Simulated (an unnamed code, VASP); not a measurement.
**InAs: VASP beside the unnamed code**

The input INCAR:

```
SYSTEM = InAs
PREC = Accurate
ENCUT = 500
EDIFF = 1E-6
ISMEAR = 0
SIGMA = 0.1
LREAL = .False.
LASPH = .True.
NELM = 120
ALGO = Normal
ISIF = 2
LWAVE = .False.
LCHARG = .False.
GGA = PE
IVDW = 12
NBANDS = 16
GGA_COMPAT = .False.
```

File KPOINTS:

```
regular mesh
0
Gamma
  6 6 6
  0 0 0
```

The input POSCAR:

```
InAs
1.0
    0.0000000000      3.0240000000      3.0240000000
    3.0240000000      0.0000000000      3.0240000000
    3.0240000000      3.0240000000      0.0000000000
In As
1 1
Direct
    0.0000000000      0.0000000000      0.0000000000
    0.7500000000      0.7500000000      0.7500000000
```

Input for the unnamed code:

```yaml
crystal:
  lattice:
    - [0.0, 3.024, 3.024]
    - [3.024, 0.0, 3.024]
    - [3.024, 3.024, 0.0]
  atoms:
    - { symbol: In, position: [0.0, 0.0, 0.0] }
    - { symbol: As, position: [0.75, 0.75, 0.75] }
basis:
  ecutwfc: 420
kpoints:
  mp_grid: { grid: [6, 6, 6] }
hamiltonian:
  xc: pbe
  pseudopotentials: { kind: paw, paw: { folder: soft_1 } }
  dispersion: d3bj
scf:
  occupations: { method: gaussian, width: 0.1 }
output:
  forces: true
  stress: true
  eigenvalues: true
```

Alike in both runs: task single point; functional PBE; dispersion D3(BJ); k mesh 6 × 6 × 6; occupations gaussian, width 0.1 eV; no spin polarisation.

|  | VASP | unnamed code |
| --- | --- | --- |
| version | VASP 6.6.1 | unnamed code |
| potentials or method | VASP PAW PBE potentials, release 64 (In_d, As) | scalar-relativistic, plane waves, PAW |
| plane-wave cutoff (eV) | 500 | 420 |
| valence electrons in the cell | 18 | 28 |

VASP gave:

```
gap on the k mesh at the Fermi level (eV) : none
pressure (GPa)                            : 2.0
```

Problem. Which values does the unnamed code return?

Solution. gap on the k mesh at the Fermi level (eV): none; pressure (GPa): 1.9.

A gap of «none» marks a metal or a gap that the smearing closes. VASP's potentials hold 18 valence electrons a cell and the unnamed code's 28, so a difference there can come from the potentials and not from the codes.

Run times:

- unnamed code: 1.4 s of wall time on 1 thread of an Arm Neoverse V2, started by `dft run input.yaml --threads 1 --pin off --max-ram 3072MiB --backend cpu --events-out ev --progress --plain --runs-dir out`.

Each time is that of a single run on a host shared with other jobs, which can slow it. A time includes anything else that the run computed. The unnamed code was a development build.
